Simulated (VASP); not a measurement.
Here is a VASP 6.6.1 calculation.

Contents of INCAR:

```
SYSTEM = Hf2ClO4
ALGO = Normal
DIPOL = 0.5 0.5 0.316
EDIFF = 1E-6
ENCUT = 520
GGA = PE
GGA_COMPAT = .False.
IDIPOL = 3
ISIF = 2
ISMEAR = 0
ISPIN = 2
IVDW = 12
LASPH = .True.
LCHARG = .False.
LDIPOL = .True.
LMAXMIX = 4
LORBIT = 11
LREAL = .False.
LWAVE = .False.
MAGMOM = 0 0 0 0 0 0 1
NBANDS = 38
NELM = 200
NELMDL = -8
PREC = Accurate
SIGMA = 0.05
```

File KPOINTS:

```
k-points
0
Gamma
  9 9 1
  0 0 0
```

Contents of POSCAR:

```
Hf2ClO4
1.0
    3.5874453701      0.0000000000      0.0000000000
   -1.7937226850      3.1068188252      0.0000000000
    0.0000000000      0.0000000000     21.4612281329
O Hf Cl
4 2 1
Direct
    0.0000000000      0.0000000000      0.1863826234
    0.3333333333      0.6666666667      0.2546251504
    0.6666666667      0.3333333333      0.3182215794
    0.0000000000      0.0000000000      0.3895969085
    0.6666666667      0.3333333333      0.2205038869
    0.3333333333      0.6666666667      0.3527665830
    0.3333333333      0.1666666667      0.4921073513
```

Potentials or basis: VASP PAW PBE potentials, release 64 (O, Hf_pv, Cl).

The run is started by

```sh
$ cat potpaw_PBE.64/O/POTCAR potpaw_PBE.64/Hf_pv/POTCAR potpaw_PBE.64/Cl/POTCAR > POTCAR
$ mpirun -np 1 vasp_std > vasp.out
```

Q: Estimate the band gap on the k mesh.

A: 0.11 eV (least direct gap 0.40 eV).

Q: What does it give for the largest force?

A: 0.973 eV/Å.

Forces in eV/Å, atoms in the order of the input:
```
O    0.000  0.000 -0.497
O    0.009  0.005  0.228
O    0.051  0.029 -0.029
O   -0.153 -0.088 -0.957
Hf   0.005  0.003  0.493
Hf  -0.017 -0.010  0.943
Cl   0.105  0.061 -0.182
```

Caveat: spin-orbit coupling is left out, which moves the levels of the heavy elements.

Timing: the PBE+D3(BJ) single point behind this (7 atoms in its input) took 8.4 min on one MPI rank of Intel Xeon 6975P-C (Granite Rapids). The host was shared with other jobs, which can slow a run.
